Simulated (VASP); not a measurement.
# CdTe in VASP: single point with PBE+D3(BJ)

Aim: the single point of CdTe with PBE+D3(BJ).

Everything below comes from runs of VASP 6.6.1. Logs are shortened: lines on timing, memory, paths and dates and some standing lists are left out, and cuts for length are marked.

**1. The cell of the first run**

The cell holds a slab with vacuum, 4 atoms: a = 4.680 Å, b = 4.680 Å, c = 18.560 Å, α = 90.00°, β = 90.00°, γ = 120.00°.

**2. Single point, PBE+D3(BJ)**

INCAR

```
SYSTEM = CdTe
ALGO = Normal ; DIPOL = 0.5 0.5 0.379
EDIFF = 1E-6 ; ENCUT = 400
GGA = PE ; GGA_COMPAT = .FALSE.
IDIPOL = 3 ; ISIF = 2
ISMEAR = 0 ; IVDW = 12
LASPH = .TRUE. ; LCHARG = .FALSE.
LDIPOL = .TRUE. ; LREAL = .FALSE.
LWAVE = .FALSE. ; NBANDS = 26
NELM = 120 ; NELMDL = -8
PREC = Accurate ; SIGMA = 0.05
```

KPOINTS

```
k-points
0
G
  6 6 1
  0 0 0
```

POSCAR

```
CdTe
1.0
    4.6795456518      0.0000000000      0.0000000000
   -2.3397728259      4.0526054126      0.0000000000
    0.0000000000      0.0000000000     18.5599104577
Cd Te
2 2
Direct
    0.3333333333      0.6666666667      0.2710118263
    0.0000000000      1.0000000000      0.5150838674
    0.6666666667      0.3333333333      0.2424580663
    0.3333333333      0.6666666667      0.4865301074
```

Potentials or basis: VASP PAW PBE potentials, release 64 (Cd, Te).

Run with:

```sh
> cat potpaw_PBE.64/Cd/POTCAR potpaw_PBE.64/Te/POTCAR > POTCAR
> mpirun -np 1 vasp_std > vasp.out
```

OUTCAR:

```text
SYSTEM = CdTe
   EDIFF = 1E-6
   ENCUT = 400
   GGA = PE
   ISIF = 2
   ISMEAR = 0
   IVDW = 12
   LASPH = .TRUE.
   LREAL = .FALSE.
   NELM = 120
   NELMDL = -8
   PREC = Accurate
 IVDW          = 12

 ion  position               nearest neighbor table
   1  0.333  0.667  0.271-   3 2.75   3 2.75   3 2.75
   2  0.000  0.000  0.515-   4 2.75   4 2.75   4 2.75
   3  0.667  0.333  0.242-   1 2.75   1 2.75   1 2.75
   4  0.333  0.667  0.487-   2 2.75   2 2.75   2 2.75

  LATTYP: Found a hexagonal cell.
 ALAT       =     4.6795456518
 C/A-ratio  =     3.9661778811

  Lattice vectors:

 A1 = (   4.6795456518,   0.0000000000,   0.0000000000)
 A2 = (  -2.3397728259,   4.0526054126,   0.0000000000)
 A3 = (   0.0000000000,   0.0000000000,  18.5599104577)

Analysis of symmetry for initial positions (statically):
=====================================================================
 Subroutine PRICEL returns:
 Original cell was already a primitive cell.

 Routine SETGRP: Setting up the symmetry group for a
 hexagonal supercell.

 Subroutine GETGRP returns: Found  6 space group operations
 (whereof  6 operations were pure point group operations)
 out of a pool of 24 trial point group operations.

The static configuration has the point symmetry C_3v.

Analysis of symmetry for dynamics (positions and initial velocities):
=====================================================================
 Subroutine PRICEL returns:
 Original cell was already a primitive cell.

 Routine SETGRP: Setting up the symmetry group for a
 hexagonal supercell.

 Subroutine GETGRP returns: Found  6 space group operations
 (whereof  6 operations were pure point group operations)
 out of a pool of 24 trial point group operations.

The dynamic configuration has the point symmetry C_3v.

 Subroutine INISYM returns: Found  6 space group operations
 (whereof  6 operations are pure point group operations),
 and found     1 'primitive' translations

----------------------------------------------------------------------------------------

                                     Primitive cell

  volume of cell :     351.9767

  direct lattice vectors                    reciprocal lattice vectors
     4.679545652  0.000000000  0.000000000     0.213695960  0.123377420  0.000000000
    -2.339772826  4.052605413  0.000000000     0.000000000  0.246754840  0.000000000
     0.000000000  0.000000000 18.559910458     0.000000000  0.000000000  0.053879570

  length of vectors
     4.679545652  4.679545652 18.559910458     0.246754840  0.246754840  0.053879570

  position of ions in fractional coordinates (direct lattice)
     0.333333333  0.666666667  0.271011826
     0.000000000  0.000000000  0.515083867
     0.666666667  0.333333333  0.242458066
     0.333333333  0.666666667  0.486530107

  ion indices of the primitive-cell ions
   primitive index   ion index
                 1           1
                 2           2
                 3           3
                 4           4

----------------------------------------------------------------------------------------

 KPOINTS: k-points

Automatic generation of k-mesh.
 Grid dimensions read from file:
 generate k-points for:    6    6    1

 Generating k-lattice:

  Cartesian coordinates                     Fractional coordinates (reciprocal lattice)
     0.035615993  0.020562903  0.000000000     0.166666667  0.000000000  0.000000000
     0.000000000  0.041125807  0.000000000     0.000000000  0.166666667  0.000000000
     0.000000000  0.000000000  0.053879570     0.000000000  0.000000000  1.000000000

  Length of vectors
     0.041125807  0.041125807  0.053879570

  Shift w.r.t. Gamma in fractional coordinates (k-lattice)
     0.000000000  0.000000000  0.000000000

 Subroutine IBZKPT returns following result:
 ===========================================

 Found      7 irreducible k-points:

 Following reciprocal coordinates:
            Coordinates               Weight
  0.000000  0.000000  0.000000      1.000000
  0.166667  0.000000  0.000000      6.000000
  0.333333  0.000000  0.000000      6.000000
  0.500000  0.000000  0.000000      3.000000
  0.166667  0.166667  0.000000      6.000000
  0.333333  0.166667  0.000000     12.000000
  0.333333  0.333333  0.000000      2.000000
   k-points           NKPTS =      7   k-points in BZ     NKDIM =      7   number of bands    NBANDS=     26
   number of dos      NEDOS =    301   number of ions     NIONS =      4
   total plane-waves  NPLWV = 129024
   dimension x,y,z NGX =    32 NGY =   32 NGZ =  126
   dimension x,y,z NGXF=    64 NGYF=   64 NGZF=  252
   ions per type =               2   2
   NGX,Y,Z   is equivalent  to a cutoff of  11.37, 11.37, 11.29 a.u.
   NGXF,Y,Z  is equivalent  to a cutoff of  22.74, 22.74, 22.57 a.u.
 SYSTEM =  CdTe
   PREC   = accura    normal or accurate (medium, high low for compatibility)
   ISTART =      0    job   : 0-new  1-cont  2-samecut
   ICHARG =      2    charge: 1-file 2-atom 10-const
   ISPIN  =      1    spin polarized calculation?
   LNONCOLLINEAR =      F non collinear calculations
   LSORBIT =      F    spin-orbit coupling
   LASPH  =      T    aspherical Exc in radial PAW
   ENCUT  =  400.0 eV  29.40 Ry    5.42 a.u.   7.63  7.63 30.27*2*pi/ulx,y,z
   NELM   =    120;   NELMIN=  2; NELMDL= -8     # of ELM steps
   EDIFF  = 0.1E-05   stopping-criterion for ELM
   LREAL  =      F    real-space projection
   EDIFFG = 0.1E-04   stopping-criterion for IOM
   NSW    =      0    number of steps for IOM
   IBRION =     -1    ionic relax: 0-MD 1-quasi-New 2-CG
   NFREE  =      0    steps in history (QN), initial steepest desc. (CG)
   ISIF   =      2    stress and relaxation
   ISYM   =      2    0-nonsym 1-usesym 2-fastsym
   POTIM  = 0.5000    time-step for ionic-motion
   TEBEG  =    0.0;   TEEND  =   0.0 temperature during run
   PSTRESS=    0.0 pullay stress
   NELECT =      36.0000    total number of electrons
   NUPDOWN=      -1.0000    fix difference up-down
   EMIN   =  10.00;   EMAX   =-10.00  energy-range for DOS
   EFERMI =   0.00;   METHOD = LEGACY
   ISMEAR =     0;   SIGMA  =   0.05  broadening in eV -4-tet -1-fermi 0-gaus
   EFERMI_NEDOS =   21; number of points for ismear=-14 and -15
   IALGO  =     38    algorithm
   IMIX   =      4    mixing-type and parameters
     AMIX     =   0.40;   BMIX     =  1.00
     AMIX_MAG =   1.60;   BMIX_MAG =  1.00
  volume/ion in A,a.u.               =      87.99       593.81
  Fermi-wavevector in a.u.,A,eV,Ry     =   0.765604  1.446782  7.975054  0.586150
  Thomas-Fermi vector in A             =   1.865761
   LORBIT       =      0    0 simple, 1 ext, 2 COOP (PROOUT), +10 PAW based schemes
   GGA     = PE    functional components
   LHFCALC =     F    Hartree Fock is set to
   AEXX    =    0.0000 exact exchange contribution
   IVDW    =    12    specifies the selected vdW correction
   LEPSILON=     F    determine dielectric tensor
   LRPA    =     F    only Hartree local field effects (RPA)
 non-spin polarized calculation
 Gauss-broadening in eV      SIGMA  =   0.05
  energy-cutoff  :      400.00
  volume of cell :      351.98
 maximum number of plane-waves:      6421
 NGX is ok and might be reduce to    32
   NGX = 15   NGY = 15   NGZ = 61

 number of electron      35.9999999 magnetization

 dipolmoment           0.000000      0.000000     -0.191198 electrons x Angstroem

 Free energy of the ion-electron system (eV)
  ---------------------------------------------------
  ext. energy  EPLUGINS =         0.00000000
  ---------------------------------------------------
  free energy    TOTEN  =        -8.68449946 eV

  energy without entropy =       -8.68449930  energy(sigma->0) =       -8.68449938

 E-fermi :  -1.8739     XC(G=0):  -4.1046

 val. band max:       -2.0311655799   @ k =   0.0000   0.0000   0.0000
 cond. band min:      -1.7218839831   @ k =   0.0000   0.0000   0.0000
 fundamental gap:      0.3092815969
 Fermi energy:        -1.8738514100

 k-point     1 :       0.0000    0.0000    0.0000
  band No.  band energies     occupation
      1     -13.4606      2.00000
      2     -12.3953      2.00000
      3     -11.0926      2.00000
      4     -11.0926      2.00000
      5     -10.8285      2.00000
      6     -10.8285      2.00000
[... 18 lines left out ...]
     25       2.8381      0.00000
     26       3.3117      0.00000

 k-point     2 :       0.1667    0.0000    0.0000
  band No.  band energies     occupation
      1     -13.3896      2.00000
      2     -12.3240      2.00000
      3     -11.0624      2.00000
      4     -11.0591      2.00000
      5     -10.8408      2.00000
      6     -10.8289      2.00000
[... 18 lines left out ...]
     25       2.9942      0.00000
     26       3.2361      0.00000

 k-point     3 :       0.3333    0.0000    0.0000
  band No.  band energies     occupation
      1     -13.2495      2.00000
      2     -12.1834      2.00000
      3     -11.0016      2.00000
      4     -10.9755      2.00000
      5     -10.8593      2.00000
      6     -10.8275      2.00000
[... 18 lines left out ...]
     25       3.8684      0.00000
     26       4.3009      0.00000

 k-point     4 :       0.5000    0.0000    0.0000
  band No.  band energies     occupation
      1     -13.1817      2.00000
      2     -12.1153      2.00000
      3     -10.9719      2.00000
      4     -10.9356      2.00000
      5     -10.8615      2.00000
      6     -10.8247      2.00000
[... 18 lines left out ...]
     25       4.4941      0.00000
     26       4.6137      0.00000

 k-point     5 :       0.1667    0.1667    0.0000
  band No.  band energies     occupation
      1     -13.2842      2.00000
      2     -12.2181      2.00000
      3     -11.0269      2.00000
      4     -10.9895      2.00000
      5     -10.8553      2.00000
      6     -10.8295      2.00000
[... 18 lines left out ...]
     25       3.2149      0.00000
     26       3.8139      0.00000

 k-point     6 :       0.3333    0.1667    0.0000
  band No.  band energies     occupation
      1     -13.1818      2.00000
      2     -12.1155      2.00000
      3     -10.9779      2.00000
      4     -10.9356      2.00000
      5     -10.8635      2.00000
      6     -10.8310      2.00000
[... 18 lines left out ...]
     25       3.8298      0.00000
     26       4.3746      0.00000

 k-point     7 :       0.3333    0.3333    0.0000
  band No.  band energies     occupation
      1     -13.1489      2.00000
      2     -12.0825      2.00000
      3     -10.9566      2.00000
      4     -10.9297      2.00000
      5     -10.8632      2.00000
      6     -10.8409      2.00000
[... 18 lines left out ...]
     25       3.7746      0.00000
     26       4.0802      0.00000

------------------------ aborting loop because EDIFF is reached ----------------------------------------

 vacuum level on the upper side and lower side of the slab       (xc-potential included)        -1.084         0.668

 Edisp (eV)   -0.80391

 E8    (eV) :    -0.3696

  FORCE on cell =-STRESS in cart. coord.  units (eV):
  Direction    XX          YY          ZZ          XY          YZ          ZX
  --------------------------------------------------------------------------------------
  -------------------------------------------------------------------------------------
  Total      -0.14322    -0.14322    -1.17054     0.00000     0.00000     0.00000
  in kB      -0.65191    -0.65191    -5.32823     0.00000     0.00000     0.00000
  external pressure =       -2.21 kB  Pullay stress =        0.00 kB

 VOLUME and BASIS-vectors are now :
 -----------------------------------------------------------------------------
  energy-cutoff  :      400.00
  volume of cell :      351.98
      direct lattice vectors                 reciprocal lattice vectors
     4.679545652  0.000000000  0.000000000     0.213695960  0.123377420  0.000000000
    -2.339772826  4.052605413  0.000000000     0.000000000  0.246754840  0.000000000
     0.000000000  0.000000000 18.559910458     0.000000000  0.000000000  0.053879570

 POSITION                                       TOTAL-FORCE (eV/Angst)
 -----------------------------------------------------------------------------------
     -0.00000      2.70174      5.02996         0.000000     -0.000000      0.196357
      0.00000      0.00000      9.55991         0.000000      0.000000     -0.057928
      2.33977      1.35087      4.50000        -0.000000      0.000000      0.018905
     -0.00000      2.70174      9.02996        -0.000000      0.000000     -0.157334
 -----------------------------------------------------------------------------------
    total drift:                                0.000000      0.000000      0.001239

  FREE ENERGIE OF THE ION-ELECTRON SYSTEM (eV)
  ---------------------------------------------------
  free  energy   TOTEN  =        -9.4884044803 eV

  energy  without entropy=       -9.4884043254  energy(sigma->0) =       -9.48840440

 vacuum level on the upper side and lower side of the slab         1.716         3.527
```

Wall time 60 s (1 thread of Intel Xeon 8481C, shared host); peak memory 0.36 GiB.

What came out:

| Quantity | Value |
| --- | --- |
| Free energy | -9.4884 eV |
| Largest force | 0.196 eV/Å |
| Band gap on the k mesh | 0.31 eV |
| Dispersion energy per atom | -0.201 eV |

Forces in eV/Å, atoms in the order of the input:
```
Cd   0.000  0.000  0.196
Cd   0.000  0.000 -0.058
Te   0.000  0.000  0.019
Te   0.000  0.000 -0.157
```

Levels at points of the mesh, in eV from the valence-band top:
```tsv
k point	band 14	band 15	band 16	band 17	band 18	band 19	band 20	band 21	band 22	band 23
(0.00, 0.00, 0.00)	-1.25	-1.06	-1.06	0.00	0.00	0.31	1.30	3.03	4.34	4.34
(0.50, 0.00, 0.00)	-3.71	-2.14	-1.48	-1.08	-0.35	1.52	2.48	2.64	3.68	5.28
```

Caveat: semilocal functionals underestimate gaps, and a narrow one can read as zero; spin-orbit coupling is left out, which moves the levels of the heavy elements.
